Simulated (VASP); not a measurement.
Wanted: the native input for a VASP 6.6.1 run.

* Task: single point
* Functional: PBE
* Potentials or basis: VASP PAW PBE potentials, release 64 (Sc_sv, H, Cl)
* Cutoff: 400 eV
* k mesh: 6 × 6 × 8
* Occupations: gaussian, width 0.02 eV
* Spin: no spin polarisation
* Dipole correction: no
* k mesh for the DOS: 9 × 9 × 12
* Occupations for the DOS: tetrahedron
* Further INCAR settings: ALGO = Normal; EDIFF = 1e-06; NBANDS = 21

Crystal: ScHCl2.

```
CELL_PARAMETERS angstrom
4.97471 0.00000 0.00000
-2.48735 4.30822 0.00000
0.00000 0.00000 3.47006
ATOMIC_POSITIONS crystal
Sc 0.00000 0.00000 0.50000
H 0.00000 0.00000 0.00000
Cl 0.33333 0.66667 0.00000
Cl 0.66667 0.33333 0.00000
```

These files were run (other wordings do the same):

POSCAR

```
ScHCl2
1.0
    4.9747056248      0.0000000034      0.0000000000
   -2.4873528153      4.3082214458      0.0000000000
    0.0000000000      0.0000000000      3.4700634077
Sc H Cl
1 1 2
Direct
    0.0000000000      0.0000000000      0.5000000000
    0.0000000000      0.0000000000      0.0000000000
    0.3333333333      0.6666666667      0.0000000000
    0.6666666667      0.3333333333      0.0000000000
```

INCAR.step1

```
PREC     = Accurate       # precision mode
ENCUT    = 400            # plane-wave cutoff, eV
EDIFF    = 1E-6           # SCF threshold, eV
ISMEAR   = 0              # smearing method
SIGMA    = 0.02           # smearing width, eV
LREAL    = F              # projectors in reciprocal space
LASPH    = T              # aspherical terms in the spheres
NELM     = 120            # most SCF steps
ALGO     = Normal         # electronic algorithm
ISIF     = 2              # what is computed and relaxed
LWAVE    = F              # write WAVECAR
LCHARG   = T              # write CHGCAR
LMAXMIX  = 4              # l up to which the mixer works
GGA      = PE             # functional
NBANDS   = 21             # bands
GGA_COMPAT= F            
NEDOS    = 2001           # points of the DOS
LORBIT   = 11             # projections on sites
```

KPOINTS.step1

```
Automatic mesh
0
Gamma
  6 6 8
```

INCAR.step2

```
PREC     = Accurate       # precision mode
ENCUT    = 400            # plane-wave cutoff, eV
EDIFF    = 1E-6           # SCF threshold, eV
ISMEAR   = -5             # smearing method
SIGMA    = 0.02           # smearing width, eV
LREAL    = F              # projectors in reciprocal space
LASPH    = T              # aspherical terms in the spheres
NELM     = 120            # most SCF steps
ALGO     = Normal         # electronic algorithm
ISIF     = 2              # what is computed and relaxed
LWAVE    = F              # write WAVECAR
LCHARG   = F              # write CHGCAR
LMAXMIX  = 4              # l up to which the mixer works
GGA      = PE             # functional
LORBIT   = 10             # projections on sites
NBANDS   = 21             # bands
NEDOS    = 2001           # points of the DOS
ICHARG   = 11             # starting density
GGA_COMPAT= F
```

KPOINTS.step2

```
Automatic mesh
0
Gamma
  9 9 12
```

Potentials or basis: VASP PAW PBE potentials, release 64 (Sc_sv, H, Cl).

The run is started by

```console
$ cat potpaw_PBE.64/Sc_sv/POTCAR potpaw_PBE.64/H/POTCAR potpaw_PBE.64/Cl/POTCAR > POTCAR
$ cp INCAR.step1 INCAR
$ cp KPOINTS.step1 KPOINTS
$ mpirun -np 1 vasp_std > vasp.out
$ cp INCAR.step2 INCAR
$ cp KPOINTS.step2 KPOINTS
$ mpirun -np 1 vasp_std > vasp.out
```

It gave:

```
Valence electrons inside the program's atomic spheres : Sc 9.10; H 0.65; Cl 5.08
```

Wall time 52 s on 1 thread of Intel Xeon 8481C, with other jobs on the host, peak memory 0.21 GiB.
